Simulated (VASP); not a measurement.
Set up this calculation in VASP 6.6.1, as the native input.

```
Task                   : single point
Functional             : PBE
Potentials or basis    : VASP PAW PBE potentials, release 64 (Hf_pv, O)
Cutoff                 : 520 eV
k mesh                 : 8 × 8 × 8
Occupations            : gaussian, width 0.05 eV
Spin                   : no spin polarisation
Dipole correction      : no
Further INCAR settings : ALGO = Normal; EDIFF = 1e-06; NBANDS = 18
```

The structure of HfO2 lies in POSCAR:

```
HfO2
1.0
    0.0000000000      2.5488057610      2.5488057610
    2.5488057610      0.0000000000      2.5488057610
    2.5488057610      2.5488057610      0.0000000000
Hf O
1 2
Direct
    0.0688421817     -0.0463334395     -0.0464775288
    0.3188421817      0.2036665605      0.2035224712
    0.6123156367      0.8426668791      0.8429550575
```

This cell differs from its parent crystal: atom 3 moved 0.75 Å.

The input as run:

INCAR

```
PREC = Accurate ; ENCUT = 520
EDIFF = 1E-6 ; ISMEAR = 0
SIGMA = 0.05 ; LREAL = False
LASPH = True ; NELM = 80
ALGO = Normal ; ISIF = 2
LWAVE = False ; LCHARG = False
GGA = PE ; NBANDS = 18
```

KPOINTS

```
regular mesh
0
Gamma
  8 8 8
```

Potentials or basis: VASP PAW PBE potentials, release 64 (Hf_pv, O).

Command:

```console
$ cat potpaw_PBE.64/Hf_pv/POTCAR potpaw_PBE.64/O/POTCAR > POTCAR
$ mpirun -np 1 vasp_std > vasp.out
```

It gave:

```yaml
Pressure: 54.8 GPa
Largest_force: 16.902 eV/Å
Band_gap_on_the_k_mesh: 2.56 eV (least direct gap 2.66 eV)
```

Caveat: the cell differs from its parent crystal (atom 3 moved 0.75 Å); the stress differs along the axes, from 48 to 68 GPa; spin-orbit coupling is left out, which moves the levels of the heavy elements; forces of over 1 eV/Å act on the atoms, so gaps and moduli don't describe the material at rest.

Run time: 98 s on 1 thread of AMD EPYC 9R14 (Zen 4), on a shared host, peak memory 0.24 GiB.
